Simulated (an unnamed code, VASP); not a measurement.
## Two plane-wave programs on Ca

The input INCAR:

```
AGGAC = 1.0
AGGAX = 1.0
ALDAC = 0.0
ALDAX = 1.0
ALGO = Normal
EDIFF = 1E-6
EDIFFG = -0.01
ENCUT = 600
GGA = B5
IBRION = 2
ISIF = 3
ISMEAR = -1
LASPH = T
LCHARG = F
LREAL = F
LWAVE = F
NELM = 100
NSW = 80
PREC = Accurate
SIGMA = 0.1
```

File KPOINTS:

```
k-points
0
Gamma
  7 7 7
```

The input POSCAR:

```
Ca
1.0
    0.0000000000      3.8908582557      3.8908582557
    3.8908582557      0.0000000000      3.8908582557
    3.8908582557      3.8908582557      0.0000000000
Ca
2
Direct
    0.1250000000      0.1250000000      0.1250000000
    0.8750000000      0.8750000000      0.8750000000
```

Input for the unnamed code:

```yaml
crystal:
  lattice:
    - [0.0, 3.8908582557, 3.8908582557]
    - [3.8908582557, 0.0, 3.8908582557]
    - [3.8908582557, 3.8908582557, 0.0]
  atoms:
    - { symbol: Ca, position: [0.125, 0.125, 0.125] }
    - { symbol: Ca, position: [0.875, 0.875, 0.875] }
hamiltonian:
  xc: blyp
  pseudopotentials:
    kind: paw
    paw:
      Ca: "pseudopotentials/Ca.paw"
basis:
  ecutwfc: 420
  fft_grid_basis: typed
kpoints:
  mp_grid: { grid: [7, 7, 7], shift: [0, 0, 0] }
magnetization:
  spin_polarized: false
scf:
  occupations: { method: fermi_dirac, width: 0.1 }
relax:
  max_steps: 60
  f_tol: 0.01
  cell: {}
```

Alike in both runs: task relaxation of cell and atoms; functional BLYP; k mesh 7 × 7 × 7; occupations fermi-dirac, width 0.1 eV; no spin polarisation.

|  | VASP | unnamed code |
| --- | --- | --- |
| version | VASP 6.6.1 | unnamed code |
| potentials or method | VASP PAW PBE potentials, release 64 (Ca_sv), cutoff 600 eV | plane waves (420 eV) with PAW, scalar-relativistic |
| valence electrons in the cell | 20 | 20 |

The unnamed code gave:

| Property | Result |
| --- | --- |
| relaxed volume (Å³/atom) | 92.14 |
| relaxed cell length with the largest relative difference (Å) | 6.388 |

Task: What did VASP give for the same quantities?

Result: Relaxed volume (Å³/atom): 92.22; relaxed cell length with the largest relative difference (Å): 6.389.

VASP's potentials were made for PBE, not for BLYP.

Noted on VASP's run: the volume moved by over 15 %.
